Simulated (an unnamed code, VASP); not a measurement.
# Gd in VASP and in the unnamed code

File POSCAR:

```
Gd
1.0
    3.6115344600      0.0000000000      0.0000000000
   -1.8057672300      3.1276822100      0.0000000000
    0.0000000000      0.0000000000      5.7436906400
Gd
2
Direct
    0.3333300000      0.6666700000      0.2500000000
    0.6666600000      0.3333300000      0.7500000000
```

INCAR.step1

```
PREC     = Accurate       # precision mode
ENCUT    = 520            # plane-wave cutoff, eV
ISMEAR   = -1             # smearing method
SIGMA    = 0.1            # smearing width, eV
LREAL    = F              # projectors in reciprocal space
LASPH    = T              # aspherical terms in the spheres
NELM     = 150            # most SCF steps
ISPIN    = 2              # spin polarisation
MAGMOM   = 7 -7           # initial moments
LMAXMIX  = 6              # l up to which the mixer works
LDAU     = T              # DFT+U
LDAUTYPE = 2            
LDAUL    = 3              # shell
LDAUU    = 5.78           # U, eV
LDAUJ    = 0            
NBANDS   = 29             # bands
GGA      = PE             # functional
ALGO     = Normal         # electronic algorithm
EDIFF    = 1E-4           # SCF threshold, eV
LWAVE    = T              # write WAVECAR
LCHARG   = F              # write CHGCAR
```

Contents of INCAR.step2:

```
PREC     = Accurate       # precision mode
ENCUT    = 520            # plane-wave cutoff, eV
EDIFF    = 1E-6           # SCF threshold, eV
ISMEAR   = -1             # smearing method
SIGMA    = 0.1            # smearing width, eV
LREAL    = F              # projectors in reciprocal space
LASPH    = T              # aspherical terms in the spheres
NELM     = 150            # most SCF steps
ALGO     = Normal         # electronic algorithm
ISIF     = 2              # what is computed and relaxed
LWAVE    = F              # write WAVECAR
LCHARG   = F              # write CHGCAR
ISPIN    = 2              # spin polarisation
MAGMOM   = 7 -7           # initial moments
LORBIT   = 11             # projections on sites
LMAXMIX  = 6              # l up to which the mixer works
LDAU     = T              # DFT+U
LDAUTYPE = 2            
LDAUL    = 3              # shell
LDAUU    = 5.78           # U, eV
LDAUJ    = 0            
LDAUPRINT= 1            
METAGGA  = R2SCAN         # meta-GGA
LMIXTAU  = T            
NBANDS   = 29             # bands
ISTART   = 1
```

Contents of KPOINTS:

```
Automatic mesh
0
Gamma
  8 8 4
```

Input for the unnamed code:

```yaml
crystal:
  lattice:
    - [3.61153446, 0.0, 0.0]
    - [-1.80576723, 3.12768221, 0.0]
    - [0.0, 0.0, 5.74369064]
  atoms:
    - { symbol: Gd, position: [0.33333, 0.66667, 0.25], spin: 7.0 }
    - { symbol: Gd, position: [0.66666, 0.33333, 0.75], spin: -7.0 }
kpoints:
  mp_grid: { grid: [8, 8, 4], shift: [0, 0, 0] }
  band_path:
    path:
      - [0.0, 0.0, 0.0]
      - [0.5, 0.0, 0.0]
      - [0.33333333, 0.33333333, 0.0]
      - [0.0, 0.0, 0.0]
      - [0.0, 0.0, 0.5]
      - [0.5, 0.0, 0.5]
      - [0.33333333, 0.33333333, 0.5]
      - [0.0, 0.0, 0.5]
      - [0.5, 0.0, 0.5]
      - [0.5, 0.0, 0.0]
      - [0.33333333, 0.33333333, 0.5]
    npoints: 6
magnetization:
  spin_polarized: true
scf:
  occupations: { method: fermi_dirac }
  lower_state_search: "off"
  max_iter: 200
hamiltonian:
  pseudopotentials: { kind: paw }
  xc: r2scan
  hubbard:
    projectors: all-electron-ortho-atomic
    sites: [{ species: Gd, l: f, u_eff: 5.78 }]
basis:
  ecutwfc: 500
  fft_grid_basis: typed
output:
  forces: true
  stress: true
  eigenvalues: true
  bader: true
  populations: true
  elf: true
  write_potential: true
  volumetric_format: npy
  dos:
    e_range: [-12, 8]
    de: 0.05
    projected: { site_lists: { Gd: [Gd] } }
checkpoint:
  read: saved_state
```

Alike in both runs: task single point; functional r2SCAN; k mesh 8 × 8 × 4; collinear spin; Hubbard terms Gd f U = 5.78 eV.

```csv
,VASP,unnamed code
version,VASP 6.6.1,unnamed code
potentials or method,"VASP PAW PBE potentials, release 64 (Gd)",PAW plane waves
plane-wave cutoff (eV),520,500
occupations,"fermi-dirac, width 0.1 eV",fermi-dirac
valence electrons in the cell,36,36
```

```tsv
	VASP	unnamed code	unnamed code less VASP
pressure (GPa)	2.1	2.1	0.00
traceless stress, the component that is largest in VASP (GPa)	2.01	0.71	-1.298
net moment per atom (μB)	0.00	7.94	+7.939
size of the moment on the site where the two differ most (μB)	7.08	7.58	+0.500
```

The net moments are unlike, so the other rows may belong to different states. VASP's potentials were made for PBE, not for r2SCAN. Site moments also hang on the region over which each program counts them. The programs project onto different local orbitals, so the same U acts differently, and such runs can settle in different states. The unnamed code's warnings: filled band counts differ across k points, seeded moment not kept, stability check not made, structure snapped to symmetry.

Spin-orbit coupling is off throughout.
